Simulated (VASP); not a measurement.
# Ni (Im-3m) in VASP: further runs

Ni is run at these levels: revPBE; tasks: single point.

Everything below comes from runs of VASP 6.6.1. Logs are shortened: lines on timing, memory, paths and dates and some standing lists are left out, and cuts for length are marked.

## Step 1: The cell of the first run

Symmetry: Im-3m, No. 229, cubic system. The conventional cell has a = 2.852 Å, b = 2.852 Å, c = 2.852 Å, α = 90.00°, β = 90.00°, γ = 90.00°. Within 3.3 Å of Ni (site symmetry m-3m) lie 14 Ni at 2.47 to 2.85 Å.

## Step 2: Single point, revPBE (volume scaled by 1.04)

File INCAR:

```
SYSTEM = Ni
PREC = Accurate
ENCUT = 520
EDIFF = 1E-7
ISMEAR = -1
SIGMA = 0.1
LREAL = .False.
LASPH = .True.
NELM = 100
ALGO = Normal
ISIF = 2
LWAVE = .False.
LCHARG = .True.
GGA = RE
LELF = .True.
LVHAR = .True.
NBANDS = 11
```

File KPOINTS:

```
Automatic mesh
0
Gamma
  18 18 18
  0 0 0
```

File POSCAR:

```
Ni
1.0
   -1.4260601534      1.4260601534      1.4260601534
    1.4260601534     -1.4260601534      1.4260601534
    1.4260601534      1.4260601534     -1.4260601534
Ni
1
Direct
    0.0000000000      0.0000000000      0.0000000000
```

Potentials or basis: VASP PAW PBE potentials, release 64 (Ni).

Run with:

```bash
cat potpaw_PBE.64/Ni/POTCAR > POTCAR
mpirun -np 1 vasp_std > vasp.out
```

OUTCAR:

```text
SYSTEM = Ni
   PREC = Accurate
   ENCUT = 520
   EDIFF = 1E-7
   ISMEAR = -1
   LREAL = .False.
   LASPH = .True.
   NELM = 100
   ISIF = 2
   GGA = RE

 ion  position               nearest neighbor table
   1  0.000  0.000  0.000-

  LATTYP: Found a body centered cubic cell.
 ALAT       =     2.8521203068

  Lattice vectors:

 A1 = (  -1.4260601534,   1.4260601534,   1.4260601534)
 A2 = (   1.4260601534,  -1.4260601534,   1.4260601534)
 A3 = (   1.4260601534,   1.4260601534,  -1.4260601534)

Analysis of symmetry for initial positions (statically):
=====================================================================
 Subroutine PRICEL returns:
 Original cell was already a primitive cell.

 Routine SETGRP: Setting up the symmetry group for a
 body centered cubic supercell.

 Subroutine GETGRP returns: Found 48 space group operations
 (whereof 48 operations were pure point group operations)
 out of a pool of 48 trial point group operations.

The static configuration has the point symmetry O_h .

Analysis of symmetry for dynamics (positions and initial velocities):
=====================================================================
 Subroutine PRICEL returns:
 Original cell was already a primitive cell.

 Routine SETGRP: Setting up the symmetry group for a
 body centered cubic supercell.

 Subroutine GETGRP returns: Found 48 space group operations
 (whereof 48 operations were pure point group operations)
 out of a pool of 48 trial point group operations.

The dynamic configuration has the point symmetry O_h .

 Subroutine INISYM returns: Found 48 space group operations
 (whereof 48 operations are pure point group operations),
 and found     1 'primitive' translations

----------------------------------------------------------------------------------------

                                     Primitive cell

  volume of cell :      11.6004

  direct lattice vectors                    reciprocal lattice vectors
    -1.426060153  1.426060153  1.426060153     0.000000000  0.350616346  0.350616346
     1.426060153 -1.426060153  1.426060153     0.350616346  0.000000000  0.350616346
     1.426060153  1.426060153 -1.426060153     0.350616346  0.350616346  0.000000000

  length of vectors
     2.470008640  2.470008640  2.470008640     0.495846392  0.495846392  0.495846392

  position of ions in fractional coordinates (direct lattice)
     0.000000000  0.000000000  0.000000000

  ion indices of the primitive-cell ions
   primitive index   ion index
                 1           1

----------------------------------------------------------------------------------------

 KPOINTS: Automatic mesh

Automatic generation of k-mesh.
 Grid dimensions read from file:
 generate k-points for:   18   18   18

 Generating k-lattice:

  Cartesian coordinates                     Fractional coordinates (reciprocal lattice)
     0.000000000  0.019478686  0.019478686     0.055555556  0.000000000  0.000000000
     0.019478686  0.000000000  0.019478686     0.000000000  0.055555556  0.000000000
     0.019478686  0.019478686  0.000000000     0.000000000  0.000000000  0.055555556

  Length of vectors
     0.027547022  0.027547022  0.027547022

  Shift w.r.t. Gamma in fractional coordinates (k-lattice)
     0.000000000  0.000000000  0.000000000

 Subroutine IBZKPT returns following result:
 ===========================================

 Found    195 irreducible k-points:

 Following reciprocal coordinates:
            Coordinates               Weight
  0.000000  0.000000  0.000000      1.000000
  0.055556  0.000000  0.000000     12.000000
  0.111111  0.000000  0.000000     12.000000
  0.166667  0.000000  0.000000     12.000000
  0.222222  0.000000  0.000000     12.000000
  0.277778  0.000000  0.000000     12.000000
[... 16 lines left out ...]
  0.333333  0.111111 -0.000000     48.000000
  0.388889  0.111111  0.000000     48.000000
 [... further k-points ...]
   k-points           NKPTS =    195   k-points in BZ     NKDIM =    195   number of bands    NBANDS=     11
   number of dos      NEDOS =    301   number of ions     NIONS =      1
   total plane-waves  NPLWV =   5832
   dimension x,y,z NGX =    18 NGY =   18 NGZ =   18
   dimension x,y,z NGXF=    36 NGYF=   36 NGZF=   36
   ions per type =               1
   NGX,Y,Z   is equivalent  to a cutoff of  12.12, 12.12, 12.12 a.u.
   NGXF,Y,Z  is equivalent  to a cutoff of  24.23, 24.23, 24.23 a.u.
 SYSTEM =  Ni
   PREC   = accura    normal or accurate (medium, high low for compatibility)
   ISTART =      0    job   : 0-new  1-cont  2-samecut
   ICHARG =      2    charge: 1-file 2-atom 10-const
   ISPIN  =      1    spin polarized calculation?
   LNONCOLLINEAR =      F non collinear calculations
   LSORBIT =      F    spin-orbit coupling
   LASPH  =      T    aspherical Exc in radial PAW
   ENCUT  =  520.0 eV  38.22 Ry    6.18 a.u.   4.59  4.59  4.59*2*pi/ulx,y,z
   NELM   =    100;   NELMIN=  2; NELMDL= -5     # of ELM steps
   EDIFF  = 0.1E-06   stopping-criterion for ELM
   LREAL  =      F    real-space projection
   EDIFFG = 0.1E-05   stopping-criterion for IOM
   NSW    =      0    number of steps for IOM
   IBRION =     -1    ionic relax: 0-MD 1-quasi-New 2-CG
   NFREE  =      0    steps in history (QN), initial steepest desc. (CG)
   ISIF   =      2    stress and relaxation
   ISYM   =      2    0-nonsym 1-usesym 2-fastsym
   POTIM  = 0.5000    time-step for ionic-motion
   TEBEG  =    0.0;   TEEND  =   0.0 temperature during run
   PSTRESS=    0.0 pullay stress
   NELECT =      10.0000    total number of electrons
   NUPDOWN=      -1.0000    fix difference up-down
   EMIN   =  10.00;   EMAX   =-10.00  energy-range for DOS
   EFERMI =   0.00;   METHOD = LEGACY
   ISMEAR =    -1;   SIGMA  =   0.10  broadening in eV -4-tet -1-fermi 0-gaus
   EFERMI_NEDOS =   21; number of points for ismear=-14 and -15
   IALGO  =     38    algorithm
   IMIX   =      4    mixing-type and parameters
     AMIX     =   0.40;   BMIX     =  1.00
     AMIX_MAG =   1.60;   BMIX_MAG =  1.00
  volume/ion in A,a.u.               =      11.60        78.28
  Fermi-wavevector in a.u.,A,eV,Ry     =   1.558058  2.944303 33.028757  2.427545
  Thomas-Fermi vector in A             =   2.661618
   LORBIT       =      0    0 simple, 1 ext, 2 COOP (PROOUT), +10 PAW based schemes
   GGA     = RE    functional components
   LHFCALC =     F    Hartree Fock is set to
   AEXX    =    0.0000 exact exchange contribution
   IVDW    =     0    specifies the selected vdW correction
   LEPSILON=     F    determine dielectric tensor
   LRPA    =     F    only Hartree local field effects (RPA)
 non-spin polarized calculation
  energy-cutoff  :      520.00
  volume of cell :       11.60
 maximum number of plane-waves:       325
   NGX =  9   NGY =  9   NGZ =  9

 number of electron      10.0000005 magnetization

 Free energy of the ion-electron system (eV)
  ---------------------------------------------------
  ext. energy  EPLUGINS =         0.00000000
  ---------------------------------------------------
  free energy    TOTEN  =        -4.97581034 eV

  energy without entropy =       -4.90080336  energy(sigma->0) =       -4.93830685

 E-fermi :   8.4188     XC(G=0): -12.7850

 val. band max:        8.4076658020   @ k =  -0.3889   0.3889   0.1667
 cond. band min:       8.4196669126   @ k =  -0.4444  -0.4444   0.3333
 fundamental gap:      0.0120011106
 Fermi energy:         8.4187643923

 k-point     1 :       0.0000    0.0000    0.0000
  band No.  band energies     occupation
      1       0.0277      2.00000
      2       6.6879      2.00000
      3       6.6879      2.00000
      4       6.6879      2.00000
      5       7.8893      1.99001
      6       7.8893      1.99001
      7      34.1846      0.00000
      8      34.1846      0.00000
      9      34.1846      0.00000
     10      38.6879      0.00000
     11      38.6879      0.00000

 k-point     2 :       0.0556    0.0000    0.0000
  band No.  band energies     occupation
      1       0.1498      2.00000
      2       6.6608      2.00000
      3       6.6859      2.00000
      4       6.7415      2.00000
      5       7.8620      1.99239
      6       7.8914      1.98980
      7      33.0836      0.00000
      8      33.9301      0.00000
      9      33.9884      0.00000
     10      37.5600      0.00000
     11      37.6568      0.00000

 k-point     3 :       0.1111    0.0000    0.0000
  band No.  band energies     occupation
      1       0.5112      2.00000
      2       6.5831      2.00000
      3       6.6732      2.00000
      4       6.8981      2.00000
      5       7.7951      1.99609
      6       7.8982      1.98909
      7      30.6493      0.00000
      8      33.0374      0.00000
      9      33.5273      0.00000
     10      35.6721      0.00000
     11      36.4993      0.00000

 k-point     4 :       0.1667    0.0000    0.0000
  band No.  band energies     occupation
      1       1.0956      2.00000
      2       6.4656      2.00000
      3       6.6365      2.00000
      4       7.1453      1.99999
      5       7.7279      1.99800
      6       7.9106      1.98766
      7      27.8239      0.00000
      8      31.7385      0.00000
      9      32.9974      0.00000
     10      33.8245      0.00000
     11      35.7193      0.00000
[... 239 lines left out ...]
 k-point    22 :       0.2778    0.1111    0.0000
  band No.  band energies     occupation
      1       3.8615      2.00000
      2       6.0509      2.00000
      3       6.4852      2.00000
      4       7.7094      1.99834
      5       8.0445      1.95371
      6       8.5833      0.32345
      7      19.8412      0.00000
      8      25.1816      0.00000
      9      28.6026      0.00000
     10      33.4221      0.00000
     11      37.6266      0.00000

 k-point    23 :       0.3333    0.1111   -0.0000
  band No.  band energies     occupation
      1       4.3842      2.00000
      2       5.9486      2.00000
      3       6.8243      2.00000
      4       7.7803      1.99663
      5       8.1104      1.91240
      6       9.1599      0.00121
      7      17.4951      0.00000
      8      24.5440      0.00000
      9      27.8476      0.00000
     10      33.2046      0.00000
     11      37.5351      0.00000

 k-point    24 :       0.3889    0.1111    0.0000
  band No.  band energies     occupation
      1       4.5879      2.00000
      2       5.8847      2.00000
      3       7.2000      1.99999
      4       7.8191      1.99504
      5       8.2186      1.76198
      6       9.8787      0.00000
      7      15.6042      0.00000
      8      24.1445      0.00000
      9      27.3783      0.00000
     10      33.0730      0.00000
     11      37.4764      0.00000

 [... further k-points ...]
[... 5 lines left out ...]
  --------------------------------------------------------------------------------------
  -------------------------------------------------------------------------------------
  Total       -0.4549969     -0.4549969     -0.4549969      0.0000000     -0.0000000      0.0000000
  in kB      -62.8413424    -62.8413424    -62.8413424      0.0000000     -0.0000000      0.0000000
  external PRESSURE =     -62.8413424 kB  Pullay stress =       0.0000000 kB

 VOLUME and BASIS-vectors are now :
 -----------------------------------------------------------------------------
  energy-cutoff  :      520.00
  volume of cell :       11.60
      direct lattice vectors                 reciprocal lattice vectors
    -1.426060153  1.426060153  1.426060153     0.000000000  0.350616346  0.350616346
     1.426060153 -1.426060153  1.426060153     0.350616346  0.000000000  0.350616346
     1.426060153  1.426060153 -1.426060153     0.350616346  0.350616346  0.000000000

 POSITION                                       TOTAL-FORCE (eV/Angst)
 -----------------------------------------------------------------------------------
      0.00000      0.00000      0.00000        -0.000000     -0.000000     -0.000000
 -----------------------------------------------------------------------------------
    total drift:                                0.000000      0.000000      0.000000

  FREE ENERGIE OF THE ION-ELECTRON SYSTEM (eV)
  ---------------------------------------------------
  free  energy   TOTEN  =        -4.9758103402 eV

  energy  without entropy=       -4.9008033604  energy(sigma->0) =       -4.93830685
```

It took 31 s on 1 thread of Intel Xeon 8259CL, shared host; peak memory 0.14 GiB.

What came out:

| Quantity | Value |
| --- | --- |
| Free energy | -4.9758 eV |
| Pressure | -6.3 GPa |
| Band gap on the k mesh | zero (band 5 reaches 8.76 eV, above the bottom of band 6 at 7.84 eV) |

Caveat: the PAW data sets were made with another functional, which shifts forces and pressure a little; the run has no spin polarisation. Spin polarisation is off, so any magnetic state and its effect on volume and gap are missing.

## Step 3: Single point, revPBE (volume scaled by 1.08)

INCAR, as its differences from that of step 2:

```diff
@@ -3,3 +3,3 @@
 ENCUT = 520
-EDIFF = 1E-7
+EDIFF = 1E-6
 ISMEAR = -1
@@ -8,3 +8,3 @@
 LASPH = .True.
-NELM = 100
+NELM = 60
 ALGO = Normal
```

KPOINTS is that of step 2.

File POSCAR:

```
Ni
1.0
   -1.4441134643      1.4441134643      1.4441134643
    1.4441134643     -1.4441134643      1.4441134643
    1.4441134643      1.4441134643     -1.4441134643
Ni
1
Direct
    0.0000000000      0.0000000000      0.0000000000
```

Potentials or basis: VASP PAW PBE potentials, release 64 (Ni).

Run with:

```bash
cat potpaw_PBE.64/Ni/POTCAR > POTCAR
mpirun -np 1 vasp_std > vasp.out
```

It took 38 s on 1 thread of Intel Xeon 8259CL, shared host; peak memory 0.14 GiB.

It converged, with:

```
Free energy            : -4.9510 eV
Pressure               : -11.3 GPa
Band gap on the k mesh : zero (band 5 reaches 8.25 eV, above the bottom of band 6 at 7.38 eV)
```

Levels at points of the mesh, in eV from the Fermi level:
| k point | band 2 | band 3 | band 4 | band 5 | band 6 | band 7 | band 8 | band 9 |
| --- | --- | --- | --- | --- | --- | --- | --- | --- |
| (0.00, 0.00, 0.00) | -1.64 | -1.64 | -1.64 | -0.50 | -0.50 | 25.37 | 25.37 | 25.37 |
| (0.50, 0.00, 0.00) | -2.45 | -0.55 | -0.37 | 0.31 | 0.46 | 6.00 | 18.22 | 18.75 |
| (0.50, 0.50, 0.50) | -3.39 | 0.12 | 0.12 | 0.12 | 9.28 | 9.28 | 9.28 | 14.79 |

Caveat: the PAW data sets were made with another functional, which shifts forces and pressure a little; the run has no spin polarisation.

## Step 4: Single point, revPBE (volume scaled by 1.12)

File INCAR:

```
PREC = Accurate ; ENCUT = 520
EDIFF = 1E-7 ; ISMEAR = -1
SIGMA = 0.1 ; LREAL = F
LASPH = T ; NELM = 80
ALGO = Normal ; ISIF = 2
LWAVE = F ; LCHARG = T
GGA = RE ; LELF = T
LVHAR = T ; NBANDS = 11
```

File KPOINTS:

```
regular mesh
0
Gamma
  18 18 18
```

File POSCAR:

```
Ni
1.0
   -1.4617263399      1.4617263399      1.4617263399
    1.4617263399     -1.4617263399      1.4617263399
    1.4617263399      1.4617263399     -1.4617263399
Ni
1
Direct
    0.0000000000      0.0000000000      0.0000000000
```

Run with:

```bash
cat potpaw_PBE.64/Ni/POTCAR > POTCAR
mpirun -np 1 vasp_std > vasp.out
```

Wall time 41 s (1 thread of Intel Xeon 8259CL, shared host); peak memory 0.14 GiB.

It converged, with:

* Free energy: -4.9137 eV
* Pressure: -15.2 GPa
* Band gap on the k mesh: zero (band 5 reaches 7.77 eV, above the bottom of band 6 at 6.96 eV)

Levels at points of the mesh, in eV from the Fermi level:
```
           k point  band 1  band 2  band 3  band 4  band 5  band 6  band 7  band 8  band 9  band 10
(0.00, 0.00, 0.00)   -7.91   -1.56   -1.56   -1.56   -0.48   -0.48   24.99   24.99   24.99    29.06
(0.50, 0.00, 0.00)   -3.63   -2.32   -0.52   -0.36    0.29    0.51    5.75   17.89   18.26    21.96
(0.50, 0.50, 0.50)   -3.21   -3.21    0.11    0.11    0.11    9.08    9.08    9.08   14.47    14.47
```

Caveat: the PAW data sets were made with another functional, which shifts forces and pressure a little; the run has no spin polarisation. Spin polarisation is off, so any magnetic state and its effect on volume and gap are missing.

## Step 5: Summary

| cell | gap on the mesh (eV) | pressure (GPa) |
| --- | --- | --- |
| a = 2.470 Å, angles 109.5°, 1 atom | none | -6.3 |
| a = 2.501 Å, angles 109.5°, 1 atom | none | -11.3 |
| a = 2.532 Å, angles 109.5°, 1 atom | none | -15.2 |

Alike in all rows: task single point; level revPBE; potentials or basis VASP PAW PBE potentials, release 64 (Ni); no spin polarisation; k mesh 18 × 18 × 18; cutoff (eV) 520; smearing fermi-dirac 0.1 eV.

Caveats: the PAW data sets were made with another functional, which shifts forces and pressure a little; the run has no spin polarisation.

Total energies depend on the potentials used, so only differences within one code and one set of settings carry meaning.
